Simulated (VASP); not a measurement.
# CdTe (F-43m) in VASP: a series of runs

The runs below take CdTe through single point, relaxation of cell and atoms, with PBE.

Everything below comes from runs of VASP 6.6.1. Logs are shortened: lines on timing, memory, paths and dates and some standing lists are left out, and cuts for length are marked.

## (1) The cell of the first run

It takes space group F-43m (No. 216, cubic). The conventional cell has a = 5.869 Å, b = 5.869 Å, c = 5.869 Å, α = 90.00°, β = 90.00°, γ = 90.00°. Within 3.4 Å of Cd (site symmetry -43m) lie 4 Te at 2.54 Å. Within 3.4 Å of Te (site symmetry -43m) lie 4 Cd at 2.54 Å.

## (2) Single point, PBE

Input file INCAR:

```
SYSTEM = CdTe
PREC = Accurate ; ENCUT = 500
EDIFF = 1E-6 ; ISMEAR = 1
SIGMA = 0.02 ; LREAL = .False.
LASPH = .True. ; NELM = 120
ALGO = Normal ; ISIF = 2
LWAVE = .False. ; LCHARG = .False.
GGA = PE ; NBANDS = 16
GGA_COMPAT = .False.
```

Input file KPOINTS:

```
regular mesh
0
Gamma
  6 6 6
  0 0 0
```

Input file POSCAR:

```
CdTe
1.0
    0.0000000000      2.9346213935      2.9346213935
    2.9346213935      0.0000000000      2.9346213935
    2.9346213935      2.9346213935      0.0000000000
Cd Te
1 1
Direct
    0.0000000000      0.0000000000      0.0000000000
    0.7500000000      0.7500000000      0.7500000000
```

Potentials or basis: VASP PAW PBE potentials, release 64 (Cd, Te).

The run is started by

```sh
$ cat potpaw_PBE.64/Cd/POTCAR potpaw_PBE.64/Te/POTCAR > POTCAR
$ mpirun -np 1 vasp_std > vasp.out
```

OUTCAR:

```text
SYSTEM = CdTe
   PREC = Accurate
   ENCUT = 500
   EDIFF = 1E-6
   ISMEAR = 1
   LREAL = .False.
   LASPH = .True.
   NELM = 120
   ISIF = 2
   GGA = PE

 ion  position               nearest neighbor table
   1  0.000  0.000  0.000-   2 2.54   2 2.54   2 2.54   2 2.54
   2  0.750  0.750  0.750-   1 2.54   1 2.54   1 2.54   1 2.54

  LATTYP: Found a face centered cubic cell.
 ALAT       =     5.8692427870

  Lattice vectors:

 A1 = (   0.0000000000,   2.9346213935,   2.9346213935)
 A2 = (   2.9346213935,   0.0000000000,   2.9346213935)
 A3 = (   2.9346213935,   2.9346213935,   0.0000000000)

Analysis of symmetry for initial positions (statically):
=====================================================================
 Subroutine PRICEL returns:
 Original cell was already a primitive cell.

 Routine SETGRP: Setting up the symmetry group for a
 face centered cubic supercell.

 Subroutine GETGRP returns: Found 24 space group operations
 (whereof 24 operations were pure point group operations)
 out of a pool of 48 trial point group operations.

The static configuration has the point symmetry T_d .

Analysis of symmetry for dynamics (positions and initial velocities):
=====================================================================
 Subroutine PRICEL returns:
 Original cell was already a primitive cell.

 Routine SETGRP: Setting up the symmetry group for a
 face centered cubic supercell.

 Subroutine GETGRP returns: Found 24 space group operations
 (whereof 24 operations were pure point group operations)
 out of a pool of 48 trial point group operations.

The dynamic configuration has the point symmetry T_d .

 Subroutine INISYM returns: Found 24 space group operations
 (whereof 24 operations are pure point group operations),
 and found     1 'primitive' translations

----------------------------------------------------------------------------------------

                                     Primitive cell

  volume of cell :      50.5459

  direct lattice vectors                    reciprocal lattice vectors
     0.000000000  2.934621394  2.934621394    -0.170379730  0.170379730  0.170379730
     2.934621394  0.000000000  2.934621394     0.170379730 -0.170379730  0.170379730
     2.934621394  2.934621394  0.000000000     0.170379730  0.170379730 -0.170379730

  length of vectors
     4.150181375  4.150181375  4.150181375     0.295106349  0.295106349  0.295106349

  position of ions in fractional coordinates (direct lattice)
     0.000000000  0.000000000  0.000000000
     0.750000000  0.750000000  0.750000000

  ion indices of the primitive-cell ions
   primitive index   ion index
                 1           1
                 2           2

----------------------------------------------------------------------------------------

 KPOINTS: regular mesh

Automatic generation of k-mesh.
 Grid dimensions read from file:
 generate k-points for:    6    6    6

 Generating k-lattice:

  Cartesian coordinates                     Fractional coordinates (reciprocal lattice)
    -0.028396622  0.028396622  0.028396622     0.166666667  0.000000000  0.000000000
     0.028396622 -0.028396622  0.028396622     0.000000000  0.166666667  0.000000000
     0.028396622  0.028396622 -0.028396622     0.000000000  0.000000000  0.166666667

  Length of vectors
     0.049184391  0.049184391  0.049184391

  Shift w.r.t. Gamma in fractional coordinates (k-lattice)
     0.000000000  0.000000000  0.000000000

 Subroutine IBZKPT returns following result:
 ===========================================

 Found     16 irreducible k-points:

 Following reciprocal coordinates:
            Coordinates               Weight
  0.000000  0.000000  0.000000      1.000000
  0.166667  0.000000  0.000000      8.000000
  0.333333  0.000000  0.000000      8.000000
  0.500000  0.000000  0.000000      4.000000
  0.166667  0.166667  0.000000      6.000000
  0.333333  0.166667  0.000000     24.000000
[... 8 lines left out ...]
 -0.333333  0.333333  0.166667     24.000000
 -0.333333  0.500000  0.166667     12.000000
   k-points           NKPTS =     16   k-points in BZ     NKDIM =     16   number of bands    NBANDS=     16
   number of dos      NEDOS =    301   number of ions     NIONS =      2
   total plane-waves  NPLWV =  27000
   dimension x,y,z NGX =    30 NGY =   30 NGZ =   30
   dimension x,y,z NGXF=    60 NGYF=   60 NGZF=   60
   ions per type =               1   1
   NGX,Y,Z   is equivalent  to a cutoff of  12.02, 12.02, 12.02 a.u.
   NGXF,Y,Z  is equivalent  to a cutoff of  24.03, 24.03, 24.03 a.u.
 SYSTEM =  CdTe
   PREC   = accura    normal or accurate (medium, high low for compatibility)
   ISTART =      0    job   : 0-new  1-cont  2-samecut
   ICHARG =      2    charge: 1-file 2-atom 10-const
   ISPIN  =      1    spin polarized calculation?
   LNONCOLLINEAR =      F non collinear calculations
   LSORBIT =      F    spin-orbit coupling
   LASPH  =      T    aspherical Exc in radial PAW
   ENCUT  =  500.0 eV  36.75 Ry    6.06 a.u.   7.57  7.57  7.57*2*pi/ulx,y,z
   NELM   =    120;   NELMIN=  2; NELMDL= -5     # of ELM steps
   EDIFF  = 0.1E-05   stopping-criterion for ELM
   LREAL  =      F    real-space projection
   EDIFFG = 0.1E-04   stopping-criterion for IOM
   NSW    =      0    number of steps for IOM
   IBRION =     -1    ionic relax: 0-MD 1-quasi-New 2-CG
   NFREE  =      0    steps in history (QN), initial steepest desc. (CG)
   ISIF   =      2    stress and relaxation
   ISYM   =      2    0-nonsym 1-usesym 2-fastsym
   POTIM  = 0.5000    time-step for ionic-motion
   TEBEG  =    0.0;   TEEND  =   0.0 temperature during run
   PSTRESS=    0.0 pullay stress
   NELECT =      18.0000    total number of electrons
   NUPDOWN=      -1.0000    fix difference up-down
   EMIN   =  10.00;   EMAX   =-10.00  energy-range for DOS
   EFERMI =   0.00;   METHOD = LEGACY
   ISMEAR =     1;   SIGMA  =   0.02  broadening in eV -4-tet -1-fermi 0-gaus
   EFERMI_NEDOS =   21; number of points for ismear=-14 and -15
   IALGO  =     38    algorithm
   IMIX   =      4    mixing-type and parameters
     AMIX     =   0.40;   BMIX     =  1.00
     AMIX_MAG =   1.60;   BMIX_MAG =  1.00
  volume/ion in A,a.u.               =      25.27       170.55
  Fermi-wavevector in a.u.,A,eV,Ry     =   1.160389  2.192817 18.320279  1.346503
  Thomas-Fermi vector in A             =   2.296972
   LORBIT       =      0    0 simple, 1 ext, 2 COOP (PROOUT), +10 PAW based schemes
   GGA     = PE    functional components
   LHFCALC =     F    Hartree Fock is set to
   AEXX    =    0.0000 exact exchange contribution
   IVDW    =     0    specifies the selected vdW correction
   LEPSILON=     F    determine dielectric tensor
   LRPA    =     F    only Hartree local field effects (RPA)
 non-spin polarized calculation
 Methfessel and Paxton  Order N= 1 SIGMA  =   0.02
  energy-cutoff  :      500.00
  volume of cell :       50.55
 maximum number of plane-waves:      1303
   NGX = 15   NGY = 15   NGZ = 15

 number of electron      17.9999994 magnetization

 Free energy of the ion-electron system (eV)
  ---------------------------------------------------
  ext. energy  EPLUGINS =         0.00000000
  ---------------------------------------------------
  free energy    TOTEN  =        -3.32323643 eV

  energy without entropy =       -3.32325253  energy(sigma->0) =       -3.32324179

 E-fermi :   5.6759     XC(G=0):  -9.9749

 val. band max:        5.6591002754   @ k =   0.0000   0.0000   0.0000
 cond. band min:       7.3610673891   @ k =   0.0000   0.0000   0.0000
 fundamental gap:      1.7019671137
 Fermi energy:         5.6759378952

 k-point     1 :       0.0000    0.0000    0.0000
  band No.  band energies     occupation
      1      -7.7472      2.00000
      2      -4.2137      2.00000
      3      -4.2137      2.00000
      4      -4.2137      2.00000
      5      -3.6659      2.00000
      6      -3.6659      2.00000
[... 8 lines left out ...]
     15      15.4819      0.00000
     16      15.4819      0.00000

 k-point     2 :       0.1667    0.0000    0.0000
  band No.  band energies     occupation
      1      -7.5649      2.00000
      2      -4.1739      2.00000
      3      -4.1739      2.00000
      4      -4.1145      2.00000
      5      -3.6708      2.00000
      6      -3.6708      2.00000
[... 8 lines left out ...]
     15      14.1077      0.00000
     16      14.1189      0.00000

 k-point     3 :       0.3333    0.0000    0.0000
  band No.  band energies     occupation
      1      -7.1950      2.00000
      2      -4.1069      2.00000
      3      -4.1069      2.00000
      4      -3.6632      2.00000
      5      -3.6632      2.00000
      6      -3.6526      2.00000
[... 8 lines left out ...]
     15      14.7634      0.00000
     16      14.7634      0.00000

 k-point     4 :       0.5000    0.0000    0.0000
  band No.  band energies     occupation
      1      -7.0158      2.00000
      2      -4.0825      2.00000
      3      -4.0825      2.00000
      4      -3.6476      2.00000
      5      -3.6476      2.00000
      6      -3.0049      2.00000
[... 8 lines left out ...]
     15      16.5431      0.00000
     16      16.5431      0.00000
[... 172 lines left out ...]
 k-point    14 :       0.5000    0.3333    0.1667
  band No.  band energies     occupation
      1      -6.9634      2.00000
      2      -4.0174      2.00000
      3      -4.0070      2.00000
      4      -3.7942      2.00000
      5      -3.6461      2.00000
      6      -3.1919      2.00000
[... 8 lines left out ...]
     15      16.8081      0.00000
     16      17.8114      0.00000

 k-point    15 :      -0.3333    0.3333    0.1667
  band No.  band energies     occupation
      1      -6.8539      2.00000
      2      -4.0137      2.00000
      3      -3.9662      2.00000
      4      -3.7299      2.00000
      5      -3.6743      2.00000
      6      -2.6846      2.00000
[... 8 lines left out ...]
     15      16.9195      0.00000
     16      17.8298      0.00000

 k-point    16 :      -0.3333    0.5000    0.1667
  band No.  band energies     occupation
      1      -6.8004      2.00000
      2      -3.9880      2.00000
      3      -3.9162      2.00000
      4      -3.7779      2.00000
      5      -3.6510      2.00000
      6      -2.5590      2.00000
[... 8 lines left out ...]
     15      17.9017      0.00000
     16      18.1561      0.00000

------------------------ aborting loop because EDIFF is reached ----------------------------------------

  FORCE on cell =-STRESS in cart. coord.  units (eV):
  Direction    XX          YY          ZZ          XY          YZ          ZX
  --------------------------------------------------------------------------------------
  -------------------------------------------------------------------------------------
  Total        9.5837646      9.5837646      9.5837646      0.0000000      0.0000000      0.0000000
  in kB      303.7809163    303.7809163    303.7809163      0.0000000      0.0000000      0.0000000
  external PRESSURE =     303.7809163 kB  Pullay stress =       0.0000000 kB

 VOLUME and BASIS-vectors are now :
 -----------------------------------------------------------------------------
  energy-cutoff  :      500.00
  volume of cell :       50.55
      direct lattice vectors                 reciprocal lattice vectors
     0.000000000  2.934621394  2.934621394    -0.170379730  0.170379730  0.170379730
     2.934621394  0.000000000  2.934621394     0.170379730 -0.170379730  0.170379730
     2.934621394  2.934621394  0.000000000     0.170379730  0.170379730 -0.170379730

 POSITION                                       TOTAL-FORCE (eV/Angst)
 -----------------------------------------------------------------------------------
      0.00000      0.00000      0.00000         0.000000      0.000000      0.000000
      4.40193      4.40193      4.40193        -0.000000     -0.000000     -0.000000
 -----------------------------------------------------------------------------------
    total drift:                               -0.000000     -0.000000     -0.000000

  FREE ENERGIE OF THE ION-ELECTRON SYSTEM (eV)
  ---------------------------------------------------
  free  energy   TOTEN  =        -3.3232364262 eV

  energy  without entropy=       -3.3232525315  energy(sigma->0) =       -3.32324179
```

Run time: 17 s. Hardware: 1 thread of Intel Xeon Platinum 8175M at 2.50GHz (Skylake/Cascade Lake), shared host; peak memory 0.17 GiB.

Results:

- Free energy: -3.3232 eV
- Pressure: 30.4 GPa
- Band gap on the k mesh: 1.70 eV

Caveat: the cell stands under pressure; spin-orbit coupling is left out, which moves the levels of the heavy elements. A k mesh can miss the band edges.

## (3) Relaxation of cell and atoms, PBE, target pressure 30 GPa, at which the enthalpy is minimised

This run uses another cell than the first one, of 32.92 Å³/atom.

Input file INCAR:

```
SYSTEM = CdTe
PREC = Accurate
ENCUT = 500
EDIFF = 1E-7
ISMEAR = 1
SIGMA = 0.02
LREAL = .FALSE.
LASPH = .TRUE.
NELM = 120
ALGO = Normal
ISIF = 3
LWAVE = .FALSE.
LCHARG = .FALSE.
GGA = PE
IBRION = 2
NSW = 80
EDIFFG = -0.01
PSTRESS = 300.0
GGA_COMPAT = .FALSE.
NELMIN = 4
```

Input file KPOINTS:

```
Automatic mesh
0
G
  6 6 6
  0 0 0
```

Input file POSCAR:

```
CdTe
1.0
    0.0000000000      3.2050000000      3.2050000000
    3.2050000000      0.0000000000      3.2050000000
    3.2050000000      3.2050000000      0.0000000000
Cd Te
1 1
Direct
    0.0000000000      0.0000000000      0.0000000000
    0.7500000000      0.7500000000      0.7500000000
```

Potentials or basis: VASP PAW PBE potentials, release 64 (Cd, Te).

The run is started by

```sh
$ cat potpaw_PBE.64/Cd/POTCAR potpaw_PBE.64/Te/POTCAR > POTCAR
$ mpirun -np 1 vasp_std > vasp.out
```

Wall time 3.4 min (1 thread of Intel Xeon Platinum 8175M at 2.50GHz (Skylake/Cascade Lake), shared host); peak memory 0.22 GiB.

The run converged. Its results:

```yaml
Free_energy: -3.3457 eV
Relaxed_volume: 25.33 Å³/atom
Relaxed_cell: a = 4.153 Å, b = 4.153 Å, c = 4.153 Å, α = 60.00°, β = 60.00°, γ = 60.00°
Space_group_after_relaxing_to_0.1_Å: F-43m (No. 216)
Energy_change_on_relaxing_the_run_minimises_the_enthalpy: +687.7 meV/atom
Ionic_steps: 17
Pressure_after_relaxing: 30.0 GPa
Band_gap_on_the_k_mesh: 1.70 eV
```

The path:
```csv
step,energy change (eV),largest force (eV/Å),pressure (GPa),volume (Å³)
1,0.0000,0.0000,4.41,65.84
2,19.4342,0.0000,346.75,27.37
3,0.9327,0.0000,22.69,53.36
4,1.1400,0.0000,26.14,52.00
5,1.3831,0.0000,30.13,50.61
6,1.3314,0.0000,29.29,50.89
7,1.3342,0.0000,29.33,50.88
8,1.3427,0.0000,29.47,50.83
9,1.3429,0.0000,29.47,50.83
10,1.3433,0.0000,29.48,50.83
11,1.3441,0.0000,29.49,50.82
12,1.3456,0.0000,29.52,50.81
13,1.3488,0.0000,29.57,50.80
14,1.3551,0.0000,29.67,50.76
15,1.3679,0.0000,29.88,50.69
16,1.3936,0.0000,30.30,50.56
17,1.3754,0.0000,30.00,50.65
```

Final structure:
```
CELL_PARAMETERS angstrom
0.00000 2.93670 2.93670
2.93670 0.00000 2.93670
2.93670 2.93670 0.00000
ATOMIC_POSITIONS crystal
Cd 0.00000 0.00000 0.00000
Te 0.75000 0.75000 0.75000
```

Levels at points of the mesh, in eV from the valence-band top:
```
           k point  band 5  band 6  band 7  band 8  band 9  band 10  band 11  band 12  band 13
(0.00, 0.00, 0.00)   -9.31   -9.31    0.00    0.00    0.00     1.70     4.21     4.21     4.21
(0.50, 0.00, 0.00)   -9.29   -8.65   -6.53   -1.34   -1.34     2.04     4.88     4.88     6.79
(0.50, 0.50, 0.00)   -9.25   -8.39   -6.01   -3.15   -3.15     1.77     2.28    10.61    10.61
```

Caveat: the cell is relaxed towards a set pressure, so the run minimises the enthalpy, not the energy; the volume moved by over 15 % at a fixed basis, so the end points are rough; spin-orbit coupling is left out, which moves the levels of the heavy elements. A hybrid or GW would open this gap; PBE tends to underestimate it.
